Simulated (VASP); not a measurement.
Write the native input for VASP 6.6.1 that does the following.

```
Task                   : single point
Functional             : LDA
Potentials or basis    : VASP PAW LDA potentials, release 64 (B, N, H)
Cutoff                 : 520 eV
k mesh                 : 2 × 2 × 1
Occupations            : gaussian, width 0.02 eV
Spin                   : no spin polarisation
Dipole correction      : no
Further INCAR settings : LREAL = Auto; ALGO = Normal; EDIFF = 1e-06; NBANDS = 53
```

The structure of B9H2N9 lies in POSCAR:

```
B9H2N9
1.0
    7.5300000000      0.0000000000      0.0000000000
   -3.7650000000      6.5211710000      0.0000000000
    0.0000000000      0.0000000000     12.0000000000
B N H
9 9 2
Direct
    0.0057055839      0.0138775689      0.0645242500
    0.0064826421      0.3474380598      0.0805395000
    0.0045802176      0.6791468894      0.0775172500
    0.3382400335      0.0109581546      0.0695025833
    0.3356601122      0.3416686972      0.0877777500
    0.3400909555      0.6791505697      0.0775060000
    0.6736912813      0.0138890699      0.0645114167
    0.6715293121      0.3416817317      0.0877760000
    0.6730314743      0.6805553788      0.0797626667
    0.2276781143      0.1232720320      0.0699585833
    0.2290654557      0.4567808450      0.0878654167
    0.2270552984      0.7885873565      0.0713080000
    0.5611153088      0.1232850664      0.0699461667
    0.5591119884      0.4527105638      0.0992790833
    0.5621590788      0.7912259930      0.0690135833
    0.8960383200      0.1265587116      0.0653463333
    0.8932419127      0.4567773181      0.0878707500
    0.8945807021      0.7912177123      0.0690390000
    0.4791945612      0.2928584452      0.2481130833
    0.5517321458      0.4379445041      0.2220087500
```

One way to write it, as run:

INCAR

```
PREC = Accurate
ENCUT = 520
EDIFF = 1E-6
ISMEAR = 0
SIGMA = 0.02
LREAL = Auto
LASPH = T
NELM = 100
ALGO = Normal
ISIF = 2
LWAVE = F
LCHARG = F
GGA = CA
NBANDS = 53
```

KPOINTS

```
Automatic mesh
0
Gamma
  2 2 1
```

Potentials or basis: VASP PAW LDA potentials, release 64 (B, N, H).

Run with:

```console
$ cat potpaw_LDA.64/B/POTCAR potpaw_LDA.64/N/POTCAR potpaw_LDA.64/H/POTCAR > POTCAR
$ mpirun -np 1 vasp_std > vasp.out
```

Results of the run:

The largest force is 4.312 eV/Å and the band gap on the k mesh is 3.54 eV, direct.

Caveat: the k points lie up to 0.48 Å⁻¹ apart.

It took 2.8 min on 1 thread of Intel(R) Xeon(R) Platinum 8559C (Emerald Rapids) (shared host), peak memory 0.49 GiB.
